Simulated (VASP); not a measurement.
# Si (Fd-3m) in VASP: a series of runs, part 2 of 2

VASP 6.6.1.

**3. Relaxation of cell and atoms, LDA**

This run uses another cell than the first one, of 20.09 Å³/atom.

File INCAR:

```
PREC = Accurate ; ENCUT = 500
EDIFF = 1E-7 ; ISMEAR = 0
SIGMA = 0.02 ; LREAL = False
LASPH = True ; NELM = 120
ALGO = Normal ; ISIF = 3
LWAVE = False ; LCHARG = False
IBRION = 2 ; NSW = 100
EDIFFG = -0.002 ; GGA_COMPAT = False
NELMIN = 4
```

File KPOINTS:

```
Automatic mesh
0
Gamma
  10 10 10
```

File POSCAR:

```
Si
1.0
    0.0000000000      2.7185000000      2.7185000000
    2.7185000000      0.0000000000      2.7185000000
    2.7185000000      2.7185000000      0.0000000000
Si
2
Direct
    0.5000000000      0.5000000000      0.5000000000
    0.7500000000      0.7500000000      0.7500000000
```

Potentials or basis: VASP PAW LDA potentials, release 64 (Si).

Run with:

```sh
cat potpaw_LDA.64/Si/POTCAR > POTCAR
mpirun -np 1 vasp_std > vasp.out
```

OUTCAR:

```text
PREC = Accurate
   ENCUT = 500
   EDIFF = 1E-7
   ISMEAR = 0
   LREAL = False
   LASPH = True
   NELM = 120
   ISIF = 3
   IBRION = 2
   NSW = 100
   EDIFFG = -0.002
   NELMIN = 4

 ion  position               nearest neighbor table
   1  0.500  0.500  0.500-   2 2.35   2 2.35   2 2.35   2 2.35
   2  0.750  0.750  0.750-   1 2.35   1 2.35   1 2.35   1 2.35

  LATTYP: Found a face centered cubic cell.
 ALAT       =     5.4370000000

  Lattice vectors:

 A1 = (   0.0000000000,   2.7185000000,   2.7185000000)
 A2 = (   2.7185000000,   0.0000000000,   2.7185000000)
 A3 = (   2.7185000000,   2.7185000000,   0.0000000000)

Analysis of symmetry for initial positions (statically):
=====================================================================
 Subroutine PRICEL returns:
 Original cell was already a primitive cell.

 Routine SETGRP: Setting up the symmetry group for a
 face centered cubic supercell.

 Subroutine GETGRP returns: Found 48 space group operations
 (whereof 24 operations were pure point group operations)
 out of a pool of 48 trial point group operations.

The static configuration has the point symmetry T_d .
 The point group associated with its full space group is O_h .

Analysis of symmetry for dynamics (positions and initial velocities):
=====================================================================
 Subroutine PRICEL returns:
 Original cell was already a primitive cell.

 Routine SETGRP: Setting up the symmetry group for a
 face centered cubic supercell.

 Subroutine GETGRP returns: Found 48 space group operations
 (whereof 24 operations were pure point group operations)
 out of a pool of 48 trial point group operations.

The dynamic configuration has the point symmetry T_d .
 The point group associated with its full space group is O_h .

 Subroutine INISYM returns: Found 48 space group operations
 (whereof 24 operations are pure point group operations),
 and found     1 'primitive' translations
[... 128 lines left out ...]
 Gauss-broadening in eV      SIGMA  =   0.02
  energy-cutoff  :      500.00
  volume of cell :       40.18
 maximum number of plane-waves:      1034
   NGX = 13   NGY = 13   NGZ = 13

--------------------------------------- Ionic step        1  -------------------------------------------

 number of electron       8.0000001 magnetization

 Free energy of the ion-electron system (eV)
  ---------------------------------------------------
  ext. energy  EPLUGINS =         0.00000000
  ---------------------------------------------------
  free energy    TOTEN  =       -11.91491760 eV

  energy without entropy =      -11.91491760  energy(sigma->0) =      -11.91491760

------------------------ aborting loop because EDIFF is reached ----------------------------------------

  FORCE on cell =-STRESS in cart. coord.  units (eV):
  Direction    XX          YY          ZZ          XY          YZ          ZX
  --------------------------------------------------------------------------------------
  -------------------------------------------------------------------------------------
  Total       -0.4408398     -0.4408398     -0.4408398     -0.0000000     -0.0000000     -0.0000000
  in kB      -17.5781568    -17.5781568    -17.5781568     -0.0000000     -0.0000000     -0.0000000
  external PRESSURE =     -17.5781568 kB  Pullay stress =       0.0000000 kB
[... 59 lines left out ...]
--------------------------------------- Ionic step        3  -------------------------------------------

 number of electron       8.0000001 magnetization

 Free energy of the ion-electron system (eV)
  ---------------------------------------------------
  ext. energy  EPLUGINS =         0.00000000
  ---------------------------------------------------
  free energy    TOTEN  =       -11.91912220 eV

  energy without entropy =      -11.91912220  energy(sigma->0) =      -11.91912220

 E-fermi :   6.0139     XC(G=0):  -9.6638

 val. band max:        5.9284583531   @ k =   0.0000   0.0000   0.0000
 cond. band min:       6.3817674939   @ k =   0.4000   0.4000   0.0000
 fundamental gap:      0.4533091408
 Fermi energy:         6.0138920142

 k-point     1 :       0.0000    0.0000    0.0000
  band No.  band energies     occupation
      1      -6.1348      2.00000
      2       5.9285      2.00000
      3       5.9285      2.00000
      4       5.9285      2.00000
      5       8.4590      0.00000
      6       8.4590      0.00000
      7       8.4590      0.00000
      8       9.3150      0.00000
[... 243 lines left out ...]
 k-point    24 :       0.4000    0.3000    0.0000
  band No.  band energies     occupation
      1      -3.9427      2.00000
      2       0.4867      2.00000
      3       3.0155      2.00000
      4       3.4576      2.00000
      5       6.8665      0.00000
      6       8.0606      0.00000
      7      12.8758      0.00000
      8      12.9916      0.00000

 [... further k-points ...]

------------------------ aborting loop because EDIFF is reached ----------------------------------------

  FORCE on cell =-STRESS in cart. coord.  units (eV):
  Direction    XX          YY          ZZ          XY          YZ          ZX
  --------------------------------------------------------------------------------------
  -------------------------------------------------------------------------------------
  Total       -0.0003900     -0.0003900     -0.0003900      0.0000000      0.0000000      0.0000000
  in kB       -0.0158487     -0.0158487     -0.0158487      0.0000000      0.0000000      0.0000000
  external PRESSURE =      -0.0158487 kB  Pullay stress =       0.0000000 kB
[... 17 lines left out ...]
  FREE ENERGIE OF THE ION-ELECTRON SYSTEM (eV)
  ---------------------------------------------------
  free  energy   TOTEN  =       -11.9191221974 eV

  energy  without entropy=      -11.9191221974  energy(sigma->0) =      -11.91912220

 reached required accuracy - stopping structural energy minimisation
```

CONTCAR:

```text
Si
   1.00000000000000
    -0.0000000000000000    2.7014174568952036    2.7014174568952036
     2.7014174568952036   -0.0000000000000000    2.7014174568952036
     2.7014174568952036    2.7014174568952036   -0.0000000000000000
  Si
     2
Direct
     0.5000000000000000    0.5000000000000000    0.5000000000000000
     0.7500000000000000    0.7500000000000000    0.7500000000000000

  0.00000000E+00  0.00000000E+00  0.00000000E+00
  0.00000000E+00  0.00000000E+00  0.00000000E+00
```

It took 17 s on 1 thread of Intel Xeon 8481C, shared host; peak memory 0.14 GiB.

Results:

```
Free energy                           : -11.9191 eV
Relaxed volume                        : 19.71 Å³/atom
Relaxed cell                          : a = 3.820 Å, b = 3.820 Å, c = 3.820 Å, α = 60.00°, β = 60.00°, γ = 60.00°
Space group after relaxing (to 0.1 Å) : Fd-3m (No. 227)
Energy gained by relaxing             : 2.1 meV/atom
Ionic steps                           : 3
Pressure after relaxing               : 0.0 GPa
Band gap on the k mesh                : 0.45 eV (least direct gap 2.53 eV)
```

Step by step:
```csv
step,energy change (eV),largest force (eV/Å),pressure (GPa),volume (Å³)
1,0.0000,0.0000,-1.76,40.18
2,-0.0021,0.0000,1.31,38.91
3,-0.0042,0.0000,0.00,39.43
```

Final structure:
```yaml
crystal:
  lattice:
    - [0.00000, 2.70142, 2.70142]
    - [2.70142, 0.00000, 2.70142]
    - [2.70142, 2.70142, 0.00000]
  atoms:
    - { symbol: Si, position: [0.50000, 0.50000, 0.50000] }
    - { symbol: Si, position: [0.75000, 0.75000, 0.75000] }
```

Levels at points of the mesh, in eV from the valence-band top:
| k point | band 2 | band 3 | band 4 | band 5 | band 6 | band 7 |
| --- | --- | --- | --- | --- | --- | --- |
| (0.00, 0.00, 0.00) | 0.00 | 0.00 | 0.00 | 2.53 | 2.53 | 2.53 |
| (0.50, 0.00, 0.00) | -7.06 | -1.21 | -1.21 | 1.48 | 3.29 | 3.29 |
| (0.50, 0.50, 0.00) | -7.86 | -2.89 | -2.89 | 0.57 | 0.57 | 10.11 |
